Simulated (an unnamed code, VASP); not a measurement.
MoS2: VASP beside the unnamed code

File INCAR:

```
SYSTEM = MoS2
PREC = Accurate
ENCUT = 520
EDIFF = 1E-7
ISMEAR = 0
SIGMA = 0.05
LREAL = .FALSE.
LASPH = .TRUE.
NELM = 100
ALGO = Normal
ISIF = 2
LWAVE = .FALSE.
LCHARG = .TRUE.
GGA = PE
IVDW = 12
LELF = .TRUE.
LVHAR = .TRUE.
NBANDS = 35
```

The input KPOINTS:

```
Automatic mesh
0
G
  12 12 4
  0 0 0
```

The input POSCAR:

```
MoS2
1.0
    3.1179000000      0.0000000000      0.0000000000
   -1.5589500000      2.7001806064      0.0000000000
    0.0000000000      0.0000000000     12.9667000000
Mo S
2 4
Direct
    0.6666666667      0.3333333333      0.2501439769
    0.3333333333      0.6666666667      0.7498560231
    0.3333333333      0.6666666667      0.3795985159
    0.6666666667      0.3333333333      0.8793132861
    0.3333333333      0.6666666667      0.1206867139
    0.6666666667      0.3333333333      0.6204014841
```

Input for the unnamed code:

```yaml
crystal:
  lattice:
    - [3.1179, 0.0, 0.0]
    - [-1.55895, 2.7001806064, 0.0]
    - [0.0, 0.0, 12.9667]
  atoms:
    - { symbol: Mo, position: [0.6666666667, 0.3333333333, 0.2501439769] }
    - { symbol: Mo, position: [0.3333333333, 0.6666666667, 0.7498560231] }
    - { symbol: S, position: [0.3333333333, 0.6666666667, 0.3795985159] }
    - { symbol: S, position: [0.6666666667, 0.3333333333, 0.8793132861] }
    - { symbol: S, position: [0.3333333333, 0.6666666667, 0.1206867139] }
    - { symbol: S, position: [0.6666666667, 0.3333333333, 0.6204014841] }
basis:
  ecutwfc: 420
kpoints:
  mp_grid: { grid: [12, 12, 4] }
hamiltonian:
  xc: pbe
  pseudopotentials: { kind: paw, paw: { folder: soft_1 } }
  dispersion: d3bj
scf:
  occupations: { method: gaussian, width: 0.05 }
output:
  forces: true
  stress: true
  eigenvalues: true
  write_density: true
  write_potential: true
  elf: true
  volumetric_format: npy
```

Alike in both runs: task single point; functional PBE; dispersion D3(BJ); k mesh 12 × 12 × 4; occupations gaussian, width 0.05 eV; no spin polarisation.

|  | VASP | unnamed code |
| --- | --- | --- |
| version | VASP 6.6.1 | unnamed code |
| potentials or method | VASP PAW PBE potentials, release 64 (Mo_sv, S) | scalar-relativistic, plane waves, PAW |
| plane-wave cutoff (eV) | 520 | 420 |
| valence electrons in the cell | 52 | 52 |

VASP gave:

| Property | Result |
| --- | --- |
| gap on the k mesh at the Fermi level (eV) | 1.05 |
| least direct gap on the mesh (eV) | 1.86 |
| pressure (GPa) | -7.7 |
| traceless stress, the component that is largest in VASP (GPa) | -10.11 |
| rms of the force components (eV/Å) | 0.768 |

**Question.** Estimate the unnamed code's values.

**Answer.** gap on the k mesh at the Fermi level (eV): 1.05; least direct gap on the mesh (eV): 1.86; pressure (GPa): -7.6; traceless stress, the component that is largest in VASP (GPa): -10.08; rms of the force components (eV/Å): 0.764.

Atom by atom the forces differ by 0.004 eV/Å (rms over components).

Run times:

- unnamed code: 5.1 s of wall time on 4 threads of an Arm Neoverse V1, started by `dft run input.yaml --threads 4 --pin off --max-ram 8192MiB --backend cpu --events-out ev --progress --plain --runs-dir out`.

Each run was timed once on a shared host, so it is rough. A run may also have computed things that aren't shown. The unnamed code was a development build.
